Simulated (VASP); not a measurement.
Wanted: the native input for a VASP 6.6.1 run.

- Task: single point
- Functional: LDA
- Potentials or basis: VASP PAW LDA potentials, release 64 (Ti_sv, C)
- Cutoff: 600 eV
- k mesh: 11 × 11 × 11
- Occupations: methfessel-paxton, width 0.05 eV
- Spin: no spin polarisation
- Dipole correction: no
- Further INCAR settings: ALGO = Normal; EDIFF = 1e-06; NBANDS = 15

The structure of TiC lies in POSCAR:

```
TiC
1.0
    0.0000000000      2.1593000000      2.1593000000
    2.1593000000      0.0000000000      2.1593000000
    2.1593000000      2.1593000000      0.0000000000
Ti C
1 1
Direct
    0.0000000000      0.0000000000      0.0000000000
    0.5000000000      0.5000000000      0.5000000000
```

One way to write it, as run:

INCAR

```
SYSTEM = TiC
  ALGO = Normal
  EDIFF = 1E-6
  ENCUT = 600
  GGA = CA
  GGA_COMPAT = .False.
  ISIF = 2
  ISMEAR = 1
  LASPH = .True.
  LCHARG = .False.
  LREAL = .False.
  LWAVE = .False.
  NBANDS = 15
  NELM = 120
  PREC = Accurate
  SIGMA = 0.05
```

KPOINTS

```
k-points
0
Gamma
  11 11 11
  0 0 0
```

Potentials or basis: VASP PAW LDA potentials, release 64 (Ti_sv, C).

Command:

```console
$ cat potpaw_LDA.64/Ti_sv/POTCAR potpaw_LDA.64/C/POTCAR > POTCAR
$ mpirun -np 1 vasp_std > vasp.out
```

Results of the run:

* Pressure: -10.0 GPa
* Band gap on the k mesh: zero (bands 8 and 9 overlap by 1.04 eV)

Caveat: the cell stands under tension.

Wall time 9 s on 1 thread of Intel Xeon 8481C, on a shared host, peak memory 0.14 GiB.
